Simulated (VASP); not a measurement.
# GaSb3 (Pm-3m) in VASP: notebook, part 2 of 2

VASP 6.6.1. Earlier steps stand in the parts before.

## (5) Single point, LDA

This run uses another cell than the first one, of 18.73 Å³/atom.

The input, INCAR:

```
SYSTEM = GaSb3
ALGO = Normal
EDIFF = 1E-6
ENCUT = 500
GGA_COMPAT = .FALSE.
ISIF = 2
ISMEAR = 0
LASPH = .TRUE.
LCHARG = .FALSE.
LREAL = .FALSE.
LWAVE = .FALSE.
NBANDS = 22
NELM = 120
PREC = Accurate
SIGMA = 0.02
```

The input, KPOINTS:

```
k-points
0
G
  4 4 4
  0 0 0
```

The input, POSCAR:

```
GaSb3
1.0
    4.2158236183      0.0000000000      0.0000000000
    0.0000000000      4.2158236183      0.0000000000
    0.0000000000      0.0000000000      4.2158236183
Ga Sb
1 3
Direct
    0.0000000000      0.0000000000      0.0000000000
    0.0000000000      0.5000000000      0.5000000000
    0.5000000000      0.0000000000      0.5000000000
    0.5000000000      0.5000000000      0.0000000000
```

The run is started by

```console
cat potpaw_LDA.64/Ga_d/POTCAR potpaw_LDA.64/Sb/POTCAR > POTCAR
mpirun -np 1 vasp_std > vasp.out
```

Run time: 9.5 s. Hardware: 1 thread of Intel Xeon 8481C, shared host; peak memory 0.16 GiB.

It converged, with:

```yaml
Free_energy: -15.3522 eV
Pressure: 31.0 GPa
Band_gap_on_the_k_mesh: zero (bands 14 and 15 overlap by 7.36 eV)
```

Levels at points of the mesh, in eV from the Fermi level:
| k point | band 11 | band 12 | band 13 | band 14 | band 15 | band 16 |
| --- | --- | --- | --- | --- | --- | --- |
| (0.00, 0.00, 0.00) | -6.38 | -4.64 | 0.86 | 0.86 | 0.86 | 1.71 |
| (0.50, 0.00, 0.00) | -4.42 | -3.30 | -3.30 | -2.00 | -1.82 | 3.22 |
| (0.50, 0.50, 0.00) | -2.20 | -1.77 | -1.77 | -1.57 | -1.57 | -0.92 |
| (0.50, 0.50, 0.50) | -7.36 | -7.36 | -6.53 | 5.54 | 5.54 | 6.16 |

Caveat: the k points lie up to 0.37 Å⁻¹ apart, too coarse for converged energies and pressures of a metal; spin-orbit coupling is left out, which moves the levels of the heavy elements.

## (6) Relaxation of cell and atoms, LDA

The input, INCAR:

```
PREC = Accurate
ENCUT = 500
EDIFF = 1E-7
ISMEAR = 0
SIGMA = 0.02
LREAL = False
LASPH = True
NELM = 120
ALGO = Normal
ISIF = 3
LWAVE = False
LCHARG = False
IBRION = 2
NSW = 80
EDIFFG = -0.01
GGA_COMPAT = False
NELMIN = 4
```

The input, KPOINTS:

```
Automatic mesh
0
Gamma
  4 4 4
```

The input, POSCAR:

```
GaSb3
1.0
    4.7000000000      0.0000000000      0.0000000000
    0.0000000000      4.7000000000      0.0000000000
    0.0000000000      0.0000000000      4.7000000000
Ga Sb
1 3
Direct
    0.0000000000      0.0000000000      0.0000000000
    0.0000000000      0.5000000000      0.5000000000
    0.5000000000      0.0000000000      0.5000000000
    0.5000000000      0.5000000000      0.0000000000
```

Potentials or basis: VASP PAW LDA potentials, release 64 (Ga_d, Sb).

The run is started by

```console
cat potpaw_LDA.64/Ga_d/POTCAR potpaw_LDA.64/Sb/POTCAR > POTCAR
mpirun -np 1 vasp_std > vasp.out
```

Wall time 23 s (1 thread of Intel Xeon 8481C, shared host); peak memory 0.19 GiB.

Results (log left out):

```yaml
Free_energy: -17.1285 eV
Relaxed_volume: 24.61 Å³/atom
Relaxed_cell: a = 4.617 Å, b = 4.617 Å, c = 4.617 Å, α = 90.00°, β = 90.00°, γ = 90.00°
Space_group_after_relaxing_to_0.1_Å: Pm-3m (No. 221)
Energy_gained_by_relaxing: 13.6 meV/atom
Ionic_steps: 3
Pressure_after_relaxing: 0.0 GPa
Band_gap_on_the_k_mesh: zero (bands 14 and 15 overlap by 5.25 eV)
```

Step by step:
```csv
step,energy change (eV),largest force (eV/Å),pressure (GPa),volume (Å³)
1,0.0000,0.0000,-3.11,103.82
2,-0.0459,0.0000,1.41,96.44
3,-0.0546,0.0000,-0.01,98.45
```

Final structure:
```
Ga Sb
1.0
     4.61741    0.00000    0.00000
     0.00000    4.61741    0.00000
     0.00000    0.00000    4.61741
Ga Sb
1 3
Direct
  0.00000 0.00000 0.00000
  0.00000 0.50000 0.50000
  0.50000 0.00000 0.50000
  0.50000 0.50000 0.00000
```

Levels at points of the mesh, in eV from the Fermi level:
```
           k point  band 12  band 13  band 14  band 15  band 16  band 17
(0.00, 0.00, 0.00)    -4.36     0.82     0.82     0.82     1.75     1.75
(0.50, 0.00, 0.00)    -2.19    -2.19    -1.14    -0.94     2.07     2.60
(0.50, 0.50, 0.00)    -1.44    -1.44    -1.11    -1.11    -1.05     0.79
(0.50, 0.50, 0.50)    -5.33    -5.33     4.13     4.13     4.48     4.48
```

Caveat: spin-orbit coupling is left out, which moves the levels of the heavy elements.

## (7) Relaxation of cell and atoms, LDA, target pressure 15 GPa, at which the enthalpy is minimised

The input, INCAR:

```
PREC = Accurate ; ENCUT = 500
EDIFF = 1E-7 ; ISMEAR = 0
SIGMA = 0.02 ; LREAL = False
LASPH = True ; NELM = 120
ALGO = Normal ; ISIF = 3
LWAVE = False ; LCHARG = False
IBRION = 2 ; NSW = 80
EDIFFG = -0.01 ; PSTRESS = 150.0
GGA_COMPAT = False ; NELMIN = 4
```

The input, KPOINTS:

```
regular mesh
0
Gamma
  4 4 4
```

POSCAR is that of step 6.

The run is started by

```console
cat potpaw_LDA.64/Ga_d/POTCAR potpaw_LDA.64/Sb/POTCAR > POTCAR
mpirun -np 1 vasp_std > vasp.out
```

Run time: 42 s. Hardware: 1 thread of Intel Xeon 8481C, shared host; peak memory 0.19 GiB.

It converged, with:

| Item | Value |
| --- | --- |
| Free energy | -16.4884 eV |
| Relaxed volume | 20.79 Å³/atom |
| Relaxed cell | a = 4.365 Å, b = 4.365 Å, c = 4.365 Å, α = 90.00°, β = 90.00°, γ = 90.00° |
| Space group after relaxing (to 0.1 Å) | Pm-3m (No. 221) |
| Energy change on relaxing (the run minimises the enthalpy) | +146.4 meV/atom |
| Ionic steps | 5 |
| Pressure after relaxing | 15.0 GPa |
| Band gap on the k mesh | zero (bands 14 and 15 overlap by 6.47 eV) |

Step by step:
```csv
step,energy change (eV),largest force (eV/Å),pressure (GPa),volume (Å³)
1,0.0000,0.0000,-3.11,103.82
2,4.3872,0.0000,65.06,65.69
3,0.4969,0.0000,13.81,84.13
4,0.5490,0.0000,14.51,83.54
5,0.5856,0.0000,14.99,83.14
```

Final structure:
```yaml
crystal:
  lattice:
    - [4.36461, 0.00000, 0.00000]
    - [0.00000, 4.36461, 0.00000]
    - [0.00000, 0.00000, 4.36461]
  atoms:
    - { symbol: Ga, position: [0.00000, 0.00000, 0.00000] }
    - { symbol: Sb, position: [0.00000, 0.50000, 0.50000] }
    - { symbol: Sb, position: [0.50000, 0.00000, 0.50000] }
    - { symbol: Sb, position: [0.50000, 0.50000, 0.00000] }
```

Levels at points of the mesh, in eV from the Fermi level:
| k point | band 10 | band 11 | band 12 | band 13 | band 14 | band 15 | band 16 | band 17 |
| --- | --- | --- | --- | --- | --- | --- | --- | --- |
| (0.00, 0.00, 0.00) | -5.78 | -5.78 | -4.60 | 0.73 | 0.73 | 0.73 | 1.64 | 1.64 |
| (0.50, 0.00, 0.00) | -4.03 | -4.03 | -2.96 | -2.96 | -1.76 | -1.57 | 2.85 | 2.85 |
| (0.50, 0.50, 0.00) | -2.70 | -2.02 | -1.65 | -1.65 | -1.62 | -1.62 | -1.07 | 0.30 |
| (0.50, 0.50, 0.50) | -6.64 | -6.64 | -6.64 | -6.23 | 4.85 | 4.85 | 5.35 | 5.35 |

Caveat: the cell is relaxed towards a set pressure, so the run minimises the enthalpy, not the energy; the volume moved by over 15 % at a fixed basis, so the end points are rough; spin-orbit coupling is left out, which moves the levels of the heavy elements.

## (8) The runs side by side

| task | cell | gap on the mesh (eV) | pressure (GPa) |
| --- | --- | --- | --- |
| relaxation of cell and atoms | relaxed to 45 GPa from a = 4.700 Å, 4 atoms | none | 45.0 |
| single point | a = 4.122 Å, 4 atoms | none | 46.5 |
| single point | a = 4.614 Å, 4 atoms | none | 0.1 |
| single point | a = 4.216 Å, 4 atoms | none | 31.0 |
| relaxation of cell and atoms | relaxed from a = 4.700 Å, 4 atoms | none | 0.0 |
| relaxation of cell and atoms | relaxed to 15 GPa from a = 4.700 Å, 4 atoms | none | 15.0 |

Alike in all rows: level LDA; potentials or basis VASP PAW LDA potentials, release 64 (Ga_d, Sb); no spin polarisation; k mesh 4 × 4 × 4; cutoff (eV) 500; smearing gaussian 0.02 eV.

Caveats: some runs use coarse meshes; spin-orbit coupling is left out, which moves the levels of the heavy elements; the cell is relaxed towards a set pressure, so the run minimises the enthalpy, not the energy (at least some runs); the volume moved by over 15 % at a fixed basis, so the end points are rough (at least some runs).

Total energies depend on the potentials used, so only differences within one code and one set of settings carry meaning.
